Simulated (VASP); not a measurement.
# Sb (R-3m) in VASP: notebook

Runs on Sb. Level: LDA. Tasks: single point.

All numbers are computed with VASP 6.6.1; they aren't measurements. Logs are shortened: lines on timing, memory, paths and dates and some standing lists are left out, and cuts for length are marked.

## 1. The cell of the first run

The structure is trigonal, space group R-3m (No. 166). Conventional cell: a = 4.297 Å, b = 4.297 Å, c = 10.997 Å, α = 90.00°, β = 90.00°, γ = 120.00°. Sb (site symmetry 3m) has 6 Sb at 2.90 to 3.29 Å within 3.8 Å.

## 2. Single point, LDA

Contents of INCAR:

```
SYSTEM = Sb
PREC = Accurate
ENCUT = 520
EDIFF = 1E-6
ISMEAR = 0
SIGMA = 0.01
LREAL = .False.
LASPH = .True.
NELM = 80
ALGO = Normal
ISIF = 2
LWAVE = .False.
LCHARG = .False.
NBANDS = 12
```

Contents of KPOINTS:

```
Automatic mesh
0
Gamma
  9 9 9
  0 0 0
```

Contents of POSCAR:

```
Sb
1.0
    2.1482961848      1.2403193806      3.6657828750
   -2.1482961848      1.2403193806      3.6657828750
    0.0000000000     -2.4806387611      3.6657828750
Sb
2
Direct
    0.2353675148      0.2353675148      0.2353675148
    0.7646324852      0.7646324852      0.7646324852
```

Potentials or basis: VASP PAW LDA potentials, release 64 (Sb).

Run with:

```sh
> cat potpaw_LDA.64/Sb/POTCAR > POTCAR
> mpirun -np 1 vasp_std > vasp.out
```

OUTCAR:

```text
SYSTEM = Sb
   PREC = Accurate
   ENCUT = 520
   EDIFF = 1E-6
   ISMEAR = 0
   LREAL = .False.
   LASPH = .True.
   NELM = 80
   ISIF = 2

 ion  position               nearest neighbor table
   1  0.235  0.235  0.235-   2 2.90   2 2.90   2 2.90   2 3.29   2 3.29   2 3.29
   2  0.765  0.765  0.765-   1 2.90   1 2.90   1 2.90   1 3.29   1 3.29   1 3.29

  LATTYP: Found a trigonal (rhomboedric) cell.
 ALAT       =     4.4262323425
 COS(alpha) =     0.5288600891

  Lattice vectors:

 A1 = (   2.1482961848,   1.2403193806,   3.6657828750)
 A2 = (  -2.1482961848,   1.2403193806,   3.6657828750)
 A3 = (   0.0000000000,  -2.4806387611,   3.6657828750)

Analysis of symmetry for initial positions (statically):
=====================================================================
 Subroutine PRICEL returns:
 Original cell was already a primitive cell.

 Routine SETGRP: Setting up the symmetry group for a
 trigonal (rhombohedral) supercell.

 Subroutine GETGRP returns: Found 12 space group operations
 (whereof 12 operations were pure point group operations)
 out of a pool of 12 trial point group operations.

The static configuration has the point symmetry D_3d.

Analysis of symmetry for dynamics (positions and initial velocities):
=====================================================================
 Subroutine PRICEL returns:
 Original cell was already a primitive cell.

 Routine SETGRP: Setting up the symmetry group for a
 trigonal (rhombohedral) supercell.

 Subroutine GETGRP returns: Found 12 space group operations
 (whereof 12 operations were pure point group operations)
 out of a pool of 12 trial point group operations.

The dynamic configuration has the point symmetry D_3d.

 Subroutine INISYM returns: Found 12 space group operations
 (whereof 12 operations are pure point group operations),
 and found     1 'primitive' translations

----------------------------------------------------------------------------------------

                                     Primitive cell

  volume of cell :      58.6065

  direct lattice vectors                    reciprocal lattice vectors
     2.148296185  1.240319381  3.665782875     0.232742582  0.134373992  0.090931008
    -2.148296185  1.240319381  3.665782875    -0.232742582  0.134373992  0.090931008
     0.000000000 -2.480638761  3.665782875     0.000000000 -0.268747984  0.090931008

  length of vectors
     4.426232343  4.426232343  4.426232342     0.283714517  0.283714517  0.283714517

  position of ions in fractional coordinates (direct lattice)
     0.235367515  0.235367515  0.235367515
     0.764632485  0.764632485  0.764632485

  ion indices of the primitive-cell ions
   primitive index   ion index
                 1           1
                 2           2

----------------------------------------------------------------------------------------

 KPOINTS: Automatic mesh

Automatic generation of k-mesh.
 Grid dimensions read from file:
 generate k-points for:    9    9    9

 Generating k-lattice:

  Cartesian coordinates                     Fractional coordinates (reciprocal lattice)
     0.025860287  0.014930444  0.010103445     0.111111111  0.000000000  0.000000000
    -0.025860287  0.014930444  0.010103445     0.000000000  0.111111111  0.000000000
     0.000000000 -0.029860887  0.010103445     0.000000000  0.000000000  0.111111111

  Length of vectors
     0.031523835  0.031523835  0.031523835

  Shift w.r.t. Gamma in fractional coordinates (k-lattice)
     0.000000000  0.000000000  0.000000000

 Subroutine IBZKPT returns following result:
 ===========================================

 Found     85 irreducible k-points:

 Following reciprocal coordinates:
            Coordinates               Weight
  0.000000  0.000000  0.000000      1.000000
  0.111111  0.000000 -0.000000      6.000000
  0.222222  0.000000  0.000000      6.000000
  0.333333  0.000000 -0.000000      6.000000
  0.444444  0.000000  0.000000      6.000000
  0.111111  0.111111 -0.000000      6.000000
[... 16 lines left out ...]
 -0.333333  0.333333  0.000000      6.000000
  0.444444  0.444444  0.000000      6.000000
 [... further k-points ...]
   k-points           NKPTS =     85   k-points in BZ     NKDIM =     85   number of bands    NBANDS=     12
   number of dos      NEDOS =    301   number of ions     NIONS =      2
   total plane-waves  NPLWV =  46656
   dimension x,y,z NGX =    36 NGY =   36 NGZ =   36
   dimension x,y,z NGXF=    72 NGYF=   72 NGZF=   72
   ions per type =               2
   NGX,Y,Z   is equivalent  to a cutoff of  13.52, 13.52, 13.52 a.u.
   NGXF,Y,Z  is equivalent  to a cutoff of  27.04, 27.04, 27.04 a.u.
 SYSTEM =  Sb
   PREC   = accura    normal or accurate (medium, high low for compatibility)
   ISTART =      0    job   : 0-new  1-cont  2-samecut
   ICHARG =      2    charge: 1-file 2-atom 10-const
   ISPIN  =      1    spin polarized calculation?
   LNONCOLLINEAR =      F non collinear calculations
   LSORBIT =      F    spin-orbit coupling
   LASPH  =      T    aspherical Exc in radial PAW
   ENCUT  =  520.0 eV  38.22 Ry    6.18 a.u.   8.23  8.23  8.23*2*pi/ulx,y,z
   NELM   =     80;   NELMIN=  2; NELMDL= -5     # of ELM steps
   EDIFF  = 0.1E-05   stopping-criterion for ELM
   LREAL  =      F    real-space projection
   EDIFFG = 0.1E-04   stopping-criterion for IOM
   NSW    =      0    number of steps for IOM
   IBRION =     -1    ionic relax: 0-MD 1-quasi-New 2-CG
   NFREE  =      0    steps in history (QN), initial steepest desc. (CG)
   ISIF   =      2    stress and relaxation
   ISYM   =      2    0-nonsym 1-usesym 2-fastsym
   POTIM  = 0.5000    time-step for ionic-motion
   TEBEG  =    0.0;   TEEND  =   0.0 temperature during run
   PSTRESS=    0.0 pullay stress
   NELECT =      10.0000    total number of electrons
   NUPDOWN=      -1.0000    fix difference up-down
   EMIN   =  10.00;   EMAX   =-10.00  energy-range for DOS
   EFERMI =   0.00;   METHOD = LEGACY
   ISMEAR =     0;   SIGMA  =   0.01  broadening in eV -4-tet -1-fermi 0-gaus
   EFERMI_NEDOS =   21; number of points for ismear=-14 and -15
   IALGO  =     38    algorithm
   IMIX   =      4    mixing-type and parameters
     AMIX     =   0.40;   BMIX     =  1.00
     AMIX_MAG =   1.60;   BMIX_MAG =  1.00
  volume/ion in A,a.u.               =      29.30       197.75
  Fermi-wavevector in a.u.,A,eV,Ry     =   0.908015  1.715899 11.217880  0.824491
  Thomas-Fermi vector in A             =   2.031891
   LORBIT       =      0    0 simple, 1 ext, 2 COOP (PROOUT), +10 PAW based schemes
   GGA     = CA    functional components
   LHFCALC =     F    Hartree Fock is set to
   AEXX    =    0.0000 exact exchange contribution
   IVDW    =     0    specifies the selected vdW correction
   LEPSILON=     F    determine dielectric tensor
   LRPA    =     F    only Hartree local field effects (RPA)
 non-spin polarized calculation
 Gauss-broadening in eV      SIGMA  =   0.01
  energy-cutoff  :      520.00
  volume of cell :       58.61
 maximum number of plane-waves:      1592
 NGX is ok and might be reduce to    36

 number of electron      10.0000000 magnetization

 Free energy of the ion-electron system (eV)
  ---------------------------------------------------
  ext. energy  EPLUGINS =         0.00000000
  ---------------------------------------------------
  free energy    TOTEN  =        -9.63188244 eV

  energy without entropy =       -9.63188127  energy(sigma->0) =       -9.63188186

 E-fermi :   7.4700     XC(G=0):  -9.8511

 val. band max:        7.4490490078   @ k =   0.3333   0.1111   0.1111
 cond. band min:       7.4909159245   @ k =   0.4444   0.0000   0.0000
 fundamental gap:      0.0418669167
 Fermi energy:         7.4699824862

 k-point     1 :       0.0000    0.0000    0.0000
  band No.  band energies     occupation
      1      -5.4126      2.00000
      2       2.7961      2.00000
      3       5.4962      2.00000
      4       5.6328      2.00000
      5       5.6328      2.00000
      6       9.7665      0.00000
      7      10.2984      0.00000
      8      10.2984      0.00000
      9      12.4472      0.00000
     10      12.4472      0.00000
     11      12.6413      0.00000
     12      14.0118      0.00000

 k-point     2 :       0.1111    0.0000   -0.0000
  band No.  band energies     occupation
      1      -5.2736      2.00000
      2       2.1386      2.00000
      3       5.5226      2.00000
      4       5.6158      2.00000
      5       5.9507      2.00000
      6       9.6095      0.00000
      7       9.9244      0.00000
      8       9.9269      0.00000
      9      12.0335      0.00000
     10      12.4797      0.00000
     11      12.5285      0.00000
     12      14.9182      0.00000

 k-point     3 :       0.2222    0.0000    0.0000
  band No.  band energies     occupation
      1      -4.8592      2.00000
      2       0.8079      2.00000
      3       5.5614      2.00000
      4       5.5932      2.00000
      5       6.4169      2.00000
      6       8.9726      0.00000
      7       9.1104      0.00000
      8       9.1286      0.00000
      9      12.2123      0.00000
     10      12.8608      0.00000
     11      13.1713      0.00000
     12      16.6893      0.00000
[... 286 lines left out ...]
 k-point    23 :      -0.3333    0.3333    0.0000
  band No.  band energies     occupation
      1      -2.2935      2.00000
      2      -2.0866      2.00000
      3       2.2963      2.00000
      4       4.6375      2.00000
      5       4.9507      2.00000
      6       9.7003      0.00000
      7      10.1848      0.00000
      8      12.5479      0.00000
      9      13.0691      0.00000
     10      14.0109      0.00000
     11      15.2678      0.00000
     12      17.4637      0.00000

 k-point    24 :       0.4444    0.4444    0.0000
  band No.  band energies     occupation
      1      -3.1065      2.00000
      2      -0.3837      2.00000
      3       2.0441      2.00000
      4       3.7252      2.00000
      5       3.7410      2.00000
      6       9.0709      0.00000
      7      12.4974      0.00000
      8      12.9310      0.00000
      9      14.2019      0.00000
     10      16.0224      0.00000
     11      17.2664      0.00000
     12      18.3208      0.00000

 [... further k-points ...]
[... 5 lines left out ...]
  --------------------------------------------------------------------------------------
  -------------------------------------------------------------------------------------
  Total        0.1156579      0.1156579      0.0852306      0.0000000      0.0000000      0.0000000
  in kB        3.1618423      3.1618423      2.3300254      0.0000000      0.0000000      0.0000000
  external PRESSURE =       2.8845700 kB  Pullay stress =       0.0000000 kB

 VOLUME and BASIS-vectors are now :
 -----------------------------------------------------------------------------
  energy-cutoff  :      520.00
  volume of cell :       58.61
      direct lattice vectors                 reciprocal lattice vectors
     2.148296185  1.240319381  3.665782875     0.232742582  0.134373992  0.090931008
    -2.148296185  1.240319381  3.665782875    -0.232742582  0.134373992  0.090931008
     0.000000000 -2.480638761  3.665782875     0.000000000 -0.268747984  0.090931008

 POSITION                                       TOTAL-FORCE (eV/Angst)
 -----------------------------------------------------------------------------------
      0.00000      0.00000      2.58842         0.000000      0.000000      0.062836
      0.00000      0.00000      8.40893         0.000000     -0.000000     -0.062836
 -----------------------------------------------------------------------------------
    total drift:                                0.000000      0.000000      0.000000

  FREE ENERGIE OF THE ION-ELECTRON SYSTEM (eV)
  ---------------------------------------------------
  free  energy   TOTEN  =        -9.6318824356 eV

  energy  without entropy=       -9.6318812748  energy(sigma->0) =       -9.63188186
```

It took 21 s on 1 thread of AMD EPYC 9R45 (Zen 5), shared host; peak memory 0.16 GiB.

What came out:

| Item | Value |
| --- | --- |
| Free energy | -9.6319 eV |
| Pressure | 0.3 GPa |
| Largest force | 0.063 eV/Å |

Forces on the atoms (eV/Å):
```
Sb   0.000  0.000  0.063
Sb   0.000  0.000 -0.063
```

Caveat: spin-orbit coupling is left out, which moves the levels of the heavy elements.

## 3. Single point, LDA

Contents of INCAR:

```
ALGO = Normal
EDIFF = 1E-6
ENCUT = 520
ISIF = 2
ISMEAR = 0
LASPH = True
LCHARG = False
LREAL = False
LWAVE = False
NBANDS = 12
NELM = 80
PREC = Accurate
SIGMA = 0.01
```

Contents of KPOINTS:

```
k-points
0
Gamma
  10 10 10
```

Contents of POSCAR:

```
Sb
1.0
    2.1478327074      1.2400517918      3.6600385741
   -2.1478327074      1.2400517918      3.6600385741
    0.0000000000     -2.4801035836      3.6600385741
Sb
2
Direct
    0.2356015177      0.2356015177      0.2356015177
    0.7643984823      0.7643984823      0.7643984823
```

Potentials or basis: VASP PAW LDA potentials, release 64 (Sb).

Run with:

```sh
> cat potpaw_LDA.64/Sb/POTCAR > POTCAR
> mpirun -np 1 vasp_std > vasp.out
```

Run time: 32 s. Hardware: 1 thread of AMD EPYC 9R45 (Zen 5), shared host; peak memory 0.18 GiB.

It converged, with:

* Free energy: -9.6305 eV
* Pressure: 0.3 GPa
* Largest force: 0.064 eV/Å
* Band gap on the k mesh: zero (bands 5 and 6 overlap by 0.11 eV)

Forces on the atoms (eV/Å):
```
Sb   0.000  0.000  0.064
Sb   0.000  0.000 -0.064
```

Stress tensor (GPa, compression positive):
```
0.32 0.00 0.00
0.00 0.32 0.00
0.00 0.00 0.23
```

Levels at points of the mesh, in eV from the Fermi level:
```csv
k point,band 1,band 2,band 3,band 4,band 5,band 6,band 7,band 8,band 9,band 10
"(0.00, 0.00, 0.00)",-12.83,-4.60,-1.91,-1.78,-1.78,2.38,2.90,2.90,5.03,5.03
"(0.50, 0.00, 0.00)",-10.37,-9.73,-1.73,-1.54,-0.22,-0.11,0.31,0.39,7.92,8.59
"(0.50, 0.50, 0.00)",-10.36,-7.88,-5.57,-3.75,-3.72,1.63,5.20,5.62,7.29,8.77
"(0.50, 0.50, 0.50)",-11.07,-9.13,-1.21,-1.21,-0.41,0.03,0.03,1.07,7.36,8.83
```

Caveat: spin-orbit coupling is left out, which moves the levels of the heavy elements.

The gap in the log of VASP goes by the Fermi energy; the results here count the filled bands.